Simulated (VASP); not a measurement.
A run of VASP 6.6.1 is set up as follows.

The input INCAR:

```
SYSTEM = Ti
ALGO = Normal ; EDIFF = 1E-6
ENCUT = 500 ; GGA = RE
GGA_COMPAT = .False. ; ISIF = 2
ISMEAR = -1 ; LASPH = .True.
LCHARG = .False. ; LREAL = .False.
LWAVE = .False. ; NBANDS = 19
NELM = 120 ; PREC = Accurate
SIGMA = 0.1
```

KPOINTS

```
k-points
0
Gamma
  11 11 11
  0 0 0
```

POSCAR

```
Ti
1.0
    0.0000000000      2.9700107224      2.9700107224
    2.9700107224      0.0000000000      2.9700107224
    2.9700107224      2.9700107224      0.0000000000
Ti
2
Direct
    0.1250000000      0.1250000000      0.1250000000
    0.8750000000      0.8750000000      0.8750000000
```

Potentials or basis: VASP PAW PBE potentials, release 64 (Ti_sv).

The run is started by

```bash
$ cat potpaw_PBE.64/Ti_sv/POTCAR > POTCAR
$ mpirun -np 1 vasp_std > vasp.out
```

**Question.** Predict the band gap on the k mesh.

**Answer.** Zero (bands 12 and 13 overlap by 0.18 eV).

**Question.** Predict the pressure.

**Answer.** -1.8 GPa.

Caveat: the PAW data sets were made with another functional, which shifts forces and pressure a little.

The revPBE single point behind this (2 atoms in its input) needed 25 s on one MPI rank of Intel Xeon 8481C. The host was shared with other jobs, which can slow a run.
